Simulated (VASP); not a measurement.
Input of a VASP 6.6.1 run:

File INCAR:

```
PREC = Accurate
ENCUT = 600
EDIFF = 1E-6
ISMEAR = 0
SIGMA = 0.1
LREAL = Auto
LASPH = True
NELM = 100
ALGO = Normal
ISIF = 3
LWAVE = False
LCHARG = False
GGA = PE
IBRION = 2
NSW = 45
EDIFFG = -0.04
ISYM = 0
```

File KPOINTS:

```
Automatic mesh
0
Gamma
  4 4 3
```

POSCAR

```
TiSi
1.0
   -4.2014240336      3.3941679128     -3.5209815834
    4.3689536760      3.5567460841      3.5160301124
    4.9267437905     -3.3892164417     -4.2413498693
Si Ti
8 8
Direct
    0.6029352737      0.0387610259      0.7365068455
    0.4377119204      0.6605711480      0.7906272901
    0.9289530742      0.5845570329      0.1997891284
    0.9594430693      0.9868665529      0.3410468908
    0.6645183977      0.3855901298      0.4082661882
    0.6949997430      0.7878634218      0.5495553970
    0.0210290707      0.3336783712      0.0127995237
    0.1862262607      0.7118547135      0.9586657360
    0.1121249933      0.7932813502      0.6103673211
    0.9897133870      0.2767564332      0.6506612593
    0.6662608419      0.4420703887      0.7702074284
    0.2398977074      0.4144156965      0.3944194792
    0.9576551004      0.9303468802      0.9791035274
    0.3840399100      0.9580503179      0.3548896035
    0.6342240965      0.0956710057      0.0986487081
    0.5118453278      0.5791839068      0.1389389565
```

Potentials or basis: VASP PAW PBE potentials, release 64 (Si, Ti_sv).

Command:

```console
$ cat potpaw_PBE.64/Si/POTCAR potpaw_PBE.64/Ti_sv/POTCAR > POTCAR
$ mpirun -np 1 vasp_std > vasp.out
```

Question: What does it give for the band gap on the k mesh?

Answer: Zero (bands 64 and 65 overlap by 0.09 eV).

Question: What does it give for the space group after relaxing (to 0.1 Å)?

Answer: P-1 (No. 2).

Question: Predict the relaxed cell.

Answer: a = 6.462 Å, b = 6.656 Å, c = 7.332 Å, α = 96.56°, β = 111.46°, γ = 116.21°.

Step by step:
```tsv
step	energy change (eV)	largest force (eV/Å)	pressure (GPa)	volume (Å³)
1	0.0000	0.1595	0.05	248.84
2	-0.0107	0.1128	-0.09	249.00
3	-0.0112	0.1064	-0.12	249.04
4	-0.0143	0.0851	0.04	248.65
5	-0.0155	0.0680	0.31	248.07
6	-0.0172	0.0630	0.12	248.43
7	-0.0177	0.0694	-0.07	248.76
8	-0.0190	0.0452	-0.05	248.69
9	-0.0197	0.0455	0.01	248.59
10	-0.0203	0.0261	0.02	248.58
```

Time and hardware: the PBE cell relaxation behind this (16 atoms in its input) took 2.1 h on one MPI rank of AMD EPYC 7R13 (Zen 3). The host was shared with other jobs, which can slow a run.
